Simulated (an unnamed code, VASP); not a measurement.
**Two plane-wave programs on HfB2**

```
Hf B
1.0
    -2.42913    2.42913    1.55731
     2.42913   -2.42913    1.55731
     2.42913    2.42913   -1.55731
Hf B
1 2
Cartesian
  0.0000 0.0000 0.0000
  2.4291 0.0000 0.7787
  0.0000 2.4291 0.7787
```

Alike in both runs: functional PBE; k mesh 18 × 18 × 18; occupations gaussian, width 0.1 eV; no spin polarisation.

The unnamed code relaxed the structure, and its values are those at the end. VASP's run is a single point on that final structure, the one shown.

```csv
,VASP,unnamed code
version,VASP 6.6.1,unnamed code
potentials or method,"VASP PAW PBE potentials, release 64 (Hf_pv, B), cutoff 500 eV","scalar-relativistic, plane waves, PAW"
valence electrons in the cell,16,32
```

VASP gave:

* gap on the k mesh at the Fermi level (eV): none
* pressure (GPa): -0.5

**Question.** Estimate the unnamed code's values.

**Answer.** gap on the k mesh at the Fermi level (eV): none; pressure (GPa): 0.0.

A gap of «none» marks a metal or a gap that the smearing closes. VASP's potentials hold 16 valence electrons a cell and the unnamed code's 32, so a difference there can come from the potentials and not from the codes.

Spin-orbit coupling is off throughout.

Time and hardware:

|  | unnamed code | VASP |
| --- | --- | --- |
| wall time | 175 s | not given |
| run on | 1 thread | 1 core |
| processor | not recorded | AMD EPYC 7R13 (Zen 3) |
| launch command | `dft run input.yaml --threads 1 --pin off --max-ram 2560MiB --backend cpu --events-out ev --progress --plain --runs-dir out` | `mpirun -np 1 vasp_std > vasp.out` |

Each run was timed once on a host shared with other jobs, which can slow it. The unnamed code's time covers its whole relaxation, of 4 steps. The unnamed code was a development build.
